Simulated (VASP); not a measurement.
# Ta (Fm-3m) in VASP: further runs

Ta is run at these levels: LDA; tasks: single point, relaxation of cell and atoms.

Everything below comes from runs of VASP 6.6.1. Logs are shortened: lines on timing, memory, paths and dates and some standing lists are left out, and cuts for length are marked.

## (1) The cell of the first run

Symmetry: Fm-3m, No. 225, cubic system. The conventional cell has a = 3.470 Å, b = 3.470 Å, c = 3.470 Å, α = 90.00°, β = 90.00°, γ = 90.00°. Ta (site symmetry m-3m) has 12 Ta at 2.45 Å within 3.2 Å.

This isn't the form of Ta at room conditions, which is bcc.

## (2) Single point, LDA

Input file INCAR:

```
PREC = Accurate
ENCUT = 500
EDIFF = 1E-6
ISMEAR = -1
SIGMA = 0.08
LREAL = F
LASPH = T
NELM = 120
ALGO = Normal
ISIF = 2
LWAVE = F
LCHARG = F
NBANDS = 12
GGA_COMPAT = F
```

Input file KPOINTS:

```
Automatic mesh
0
Gamma
  19 19 19
```

Input file POSCAR:

```
Ta
1.0
    0.0000000000      1.7351601218      1.7351601218
    1.7351601218      0.0000000000      1.7351601218
    1.7351601218      1.7351601218      0.0000000000
Ta
1
Direct
    0.0000000000      0.0000000000      0.0000000000
```

Potentials or basis: VASP PAW LDA potentials, release 64 (Ta_pv).

The run is started by

```bash
cat potpaw_LDA.64/Ta_pv/POTCAR > POTCAR
mpirun -np 1 vasp_std > vasp.out
```

OUTCAR:

```text
PREC = Accurate
   ENCUT = 500
   EDIFF = 1E-6
   ISMEAR = -1
   LREAL = F
   LASPH = T
   NELM = 120
   ISIF = 2

 ion  position               nearest neighbor table
   1  0.000  0.000  0.000-

  LATTYP: Found a face centered cubic cell.
 ALAT       =     3.4703202436

  Lattice vectors:

 A1 = (   0.0000000000,   1.7351601218,   1.7351601218)
 A2 = (   1.7351601218,   0.0000000000,   1.7351601218)
 A3 = (   1.7351601218,   1.7351601218,   0.0000000000)

Analysis of symmetry for initial positions (statically):
=====================================================================
 Subroutine PRICEL returns:
 Original cell was already a primitive cell.

 Routine SETGRP: Setting up the symmetry group for a
 face centered cubic supercell.

 Subroutine GETGRP returns: Found 48 space group operations
 (whereof 48 operations were pure point group operations)
 out of a pool of 48 trial point group operations.

The static configuration has the point symmetry O_h .

Analysis of symmetry for dynamics (positions and initial velocities):
=====================================================================
 Subroutine PRICEL returns:
 Original cell was already a primitive cell.

 Routine SETGRP: Setting up the symmetry group for a
 face centered cubic supercell.

 Subroutine GETGRP returns: Found 48 space group operations
 (whereof 48 operations were pure point group operations)
 out of a pool of 48 trial point group operations.

The dynamic configuration has the point symmetry O_h .

 Subroutine INISYM returns: Found 48 space group operations
 (whereof 48 operations are pure point group operations),
 and found     1 'primitive' translations

----------------------------------------------------------------------------------------

                                     Primitive cell

  volume of cell :      10.4484

  direct lattice vectors                    reciprocal lattice vectors
     0.000000000  1.735160122  1.735160122    -0.288157844  0.288157844  0.288157844
     1.735160122  0.000000000  1.735160122     0.288157844 -0.288157844  0.288157844
     1.735160122  1.735160122  0.000000000     0.288157844  0.288157844 -0.288157844

  length of vectors
     2.453886977  2.453886977  2.453886977     0.499104027  0.499104027  0.499104027

  position of ions in fractional coordinates (direct lattice)
     0.000000000  0.000000000  0.000000000

  ion indices of the primitive-cell ions
   primitive index   ion index
                 1           1

----------------------------------------------------------------------------------------

 KPOINTS: Automatic mesh

Automatic generation of k-mesh.
 Grid dimensions read from file:
 generate k-points for:   19   19   19

 Generating k-lattice:

  Cartesian coordinates                     Fractional coordinates (reciprocal lattice)
    -0.015166202  0.015166202  0.015166202     0.052631579  0.000000000  0.000000000
     0.015166202 -0.015166202  0.015166202     0.000000000  0.052631579  0.000000000
     0.015166202  0.015166202 -0.015166202     0.000000000  0.000000000  0.052631579

  Length of vectors
     0.026268633  0.026268633  0.026268633

  Shift w.r.t. Gamma in fractional coordinates (k-lattice)
     0.000000000  0.000000000  0.000000000

 Subroutine IBZKPT returns following result:
 ===========================================

 Found    220 irreducible k-points:

 Following reciprocal coordinates:
            Coordinates               Weight
  0.000000  0.000000  0.000000      1.000000
  0.052632  0.000000  0.000000      8.000000
  0.105263  0.000000  0.000000      8.000000
  0.157895  0.000000  0.000000      8.000000
  0.210526  0.000000  0.000000      8.000000
  0.263158  0.000000  0.000000      8.000000
[... 16 lines left out ...]
 -0.315789  0.052632  0.000000     24.000000
 -0.263158  0.052632  0.000000     24.000000
 [... further k-points ...]
   k-points           NKPTS =    220   k-points in BZ     NKDIM =    220   number of bands    NBANDS=     12
   number of dos      NEDOS =    301   number of ions     NIONS =      1
   total plane-waves  NPLWV =   5832
   dimension x,y,z NGX =    18 NGY =   18 NGZ =   18
   dimension x,y,z NGXF=    36 NGYF=   36 NGZF=   36
   ions per type =               1
   NGX,Y,Z   is equivalent  to a cutoff of  12.19, 12.19, 12.19 a.u.
   NGXF,Y,Z  is equivalent  to a cutoff of  24.39, 24.39, 24.39 a.u.
 SYSTEM =  unknown system
   PREC   = accura    normal or accurate (medium, high low for compatibility)
   ISTART =      0    job   : 0-new  1-cont  2-samecut
   ICHARG =      2    charge: 1-file 2-atom 10-const
   ISPIN  =      1    spin polarized calculation?
   LNONCOLLINEAR =      F non collinear calculations
   LSORBIT =      F    spin-orbit coupling
   LASPH  =      T    aspherical Exc in radial PAW
   ENCUT  =  500.0 eV  36.75 Ry    6.06 a.u.   4.47  4.47  4.47*2*pi/ulx,y,z
   NELM   =    120;   NELMIN=  2; NELMDL= -5     # of ELM steps
   EDIFF  = 0.1E-05   stopping-criterion for ELM
   LREAL  =      F    real-space projection
[... 7 lines left out ...]
   TEBEG  =    0.0;   TEEND  =   0.0 temperature during run
   PSTRESS=    0.0 pullay stress
   NELECT =      11.0000    total number of electrons
   NUPDOWN=      -1.0000    fix difference up-down
   EMIN   =  10.00;   EMAX   =-10.00  energy-range for DOS
   EFERMI =   0.00;   METHOD = LEGACY
   ISMEAR =    -1;   SIGMA  =   0.08  broadening in eV -4-tet -1-fermi 0-gaus
   EFERMI_NEDOS =   21; number of points for ismear=-14 and -15
   IALGO  =     38    algorithm
   IMIX   =      4    mixing-type and parameters
     AMIX     =   0.40;   BMIX     =  1.00
     AMIX_MAG =   1.60;   BMIX_MAG =  1.00
  volume/ion in A,a.u.               =      10.45        70.51
  Fermi-wavevector in a.u.,A,eV,Ry     =   1.665416  3.147181 37.737279  2.773612
  Thomas-Fermi vector in A             =   2.751790
   LORBIT       =      0    0 simple, 1 ext, 2 COOP (PROOUT), +10 PAW based schemes
   GGA     = CA    functional components
   LHFCALC =     F    Hartree Fock is set to
   AEXX    =    0.0000 exact exchange contribution
   IVDW    =     0    specifies the selected vdW correction
   LEPSILON=     F    determine dielectric tensor
   LRPA    =     F    only Hartree local field effects (RPA)
 non-spin polarized calculation
  energy-cutoff  :      500.00
  volume of cell :       10.45
 maximum number of plane-waves:       283
 NGX is ok and might be reduce to    18

 number of electron      11.0000003 magnetization

 Free energy of the ion-electron system (eV)
  ---------------------------------------------------
  ext. energy  EPLUGINS =         0.00000000
  ---------------------------------------------------
  free energy    TOTEN  =        -8.04972030 eV

  energy without entropy =       -8.02769847  energy(sigma->0) =       -8.03870938

 E-fermi :  11.7499     XC(G=0): -15.8131

 val. band max:       11.7409266405   @ k =   0.4737   0.3158   0.1053
 cond. band min:      11.7544482838   @ k =   0.1579   0.0000   0.0000
 fundamental gap:      0.0135216432
 Fermi energy:        11.7499251812

 k-point     1 :       0.0000    0.0000    0.0000
  band No.  band energies     occupation
      1     -19.6886      2.00000
      2     -19.6886      2.00000
      3     -19.6886      2.00000
      4       2.0451      2.00000
      5      11.0018      1.99983
      6      11.0018      1.99983
      7      11.0018      1.99983
      8      17.3222      0.00000
      9      17.3222      0.00000
     10      25.6937      0.00000
     11      26.0315      0.00000
     12      33.9531      0.00000

 k-point     2 :       0.0526    0.0000    0.0000
  band No.  band energies     occupation
      1     -19.8925      2.00000
      2     -19.7096      2.00000
      3     -19.7096      2.00000
      4       2.3063      2.00000
      5      10.8197      1.99998
      6      11.1150      1.99929
      7      11.1150      1.99929
      8      17.1638      0.00000
      9      17.1638      0.00000
     10      26.0315      0.00000
     11      26.1651      0.00000
     12      32.9571      0.00000

 k-point     3 :       0.1053    0.0000    0.0000
  band No.  band energies     occupation
      1     -20.4585      2.00000
      2     -19.7698      2.00000
      3     -19.7698      2.00000
      4       3.0094      2.00000
      5      10.4016      2.00000
      6      11.4139      1.97047
      7      11.4139      1.97047
      8      16.7939      0.00000
      9      16.7939      0.00000
     10      26.0306      0.00000
     11      27.3889      0.00000
     12      31.4045      0.00000
[... 286 lines left out ...]
 k-point    23 :      -0.3158    0.0526    0.0000
  band No.  band energies     occupation
      1     -24.2239      2.00000
      2     -20.4474      2.00000
      3     -20.1816      2.00000
      4       4.6920      2.00000
      5      11.0015      1.99983
      6      11.2292      1.99703
      7      13.0246      0.00000
      8      18.1714      0.00000
      9      20.4911      0.00000
     10      25.8638      0.00000
     11      26.1156      0.00000
     12      38.3036      0.00000

 k-point    24 :      -0.2632    0.0526    0.0000
  band No.  band energies     occupation
      1     -23.4390      2.00000
      2     -20.3445      2.00000
      3     -20.0608      2.00000
      4       4.9586      2.00000
      5      11.2443      1.99641
      6      11.6356      1.61337
      7      11.6586      1.51611
      8      16.7683      0.00000
      9      19.0791      0.00000
     10      26.0077      0.00000
     11      26.6057      0.00000
     12      36.8500      0.00000

 [... further k-points ...]

------------------------ aborting loop because EDIFF is reached ----------------------------------------

  FORCE on cell =-STRESS in cart. coord.  units (eV):
  Direction    XX          YY          ZZ          XY          YZ          ZX
  --------------------------------------------------------------------------------------
  -------------------------------------------------------------------------------------
  Total       19.4173632     19.4173632     19.4173632      0.0000000      0.0000000      0.0000000
  in kB     2977.5027137   2977.5027137   2977.5027137      0.0000000      0.0000000      0.0000000
  external PRESSURE =    2977.5027137 kB  Pullay stress =       0.0000000 kB

 VOLUME and BASIS-vectors are now :
 -----------------------------------------------------------------------------
  energy-cutoff  :      500.00
  volume of cell :       10.45
      direct lattice vectors                 reciprocal lattice vectors
     0.000000000  1.735160122  1.735160122    -0.288157844  0.288157844  0.288157844
     1.735160122  0.000000000  1.735160122     0.288157844 -0.288157844  0.288157844
     1.735160122  1.735160122  0.000000000     0.288157844  0.288157844 -0.288157844

 POSITION                                       TOTAL-FORCE (eV/Angst)
 -----------------------------------------------------------------------------------
      0.00000      0.00000      0.00000         0.000000      0.000000      0.000000
 -----------------------------------------------------------------------------------
    total drift:                               -0.000000      0.000000     -0.000000

  FREE ENERGIE OF THE ION-ELECTRON SYSTEM (eV)
  ---------------------------------------------------
  free  energy   TOTEN  =        -8.0497202956 eV

  energy  without entropy=       -8.0276984705  energy(sigma->0) =       -8.03870938
```

It took 21 s on 1 thread of Intel Xeon 8481C, shared host; peak memory 0.13 GiB.

What came out:

```yaml
Free_energy: -8.0497 eV
Pressure: 297.8 GPa
Band_gap_on_the_k_mesh: zero (an odd number of electrons rules out a gap without spin polarisation)
```

Caveat: the cell stands under pressure; spin-orbit coupling is left out, which moves the levels of the heavy elements.

[end of part 1 of 2]
